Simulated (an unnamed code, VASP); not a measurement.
**MgS: VASP beside the unnamed code**

```
Mg S
1.0
     4.20785    0.00000    0.00000
    -2.10393    3.64411    0.00000
     0.00000    0.00000    5.17720
Mg S
2 2
Direct
  0.33333 0.66667 0.25000
  0.66667 0.33333 0.75000
  0.66667 0.33333 0.25000
  0.33333 0.66667 0.75000
```

Alike in both runs: task single point; functional r2SCAN; k mesh 6 × 6 × 4; no spin polarisation.

|  | VASP | unnamed code |
| --- | --- | --- |
| version | VASP 6.6.1 | unnamed code |
| potentials or method | VASP PAW PBE potentials, release 64 (Mg_sv, S) | plane waves, PAW |
| plane-wave cutoff (eV) | 920 | 500 |
| occupations | gaussian, width 0.01 eV | fixed |
| valence electrons in the cell | 32 | 32 |

VASP gave:

- gap on the k mesh at the Fermi level (eV): 3.80
- pressure (GPa): 4.6
- traceless stress, the component that is largest in VASP (GPa): -0.26

Task: What did the unnamed code give for the same quantities?

Result: gap on the k mesh at the Fermi level (eV): 3.77; pressure (GPa): 4.5; traceless stress, the component that is largest in VASP (GPa): -0.14.

VASP's potentials were made for PBE, not for r2SCAN.

Time and hardware:

- unnamed code: 2.9 s of wall time on 2 threads of an Arm Neoverse V1, started by `dft run input.yaml --threads 2 --pin off --max-ram 2764MiB --backend cpu --events-out ev --progress --plain --runs-dir out`.

Each time is that of a single run on a shared host, so it is rough. A time includes anything else that the run computed. The unnamed code was a development build.
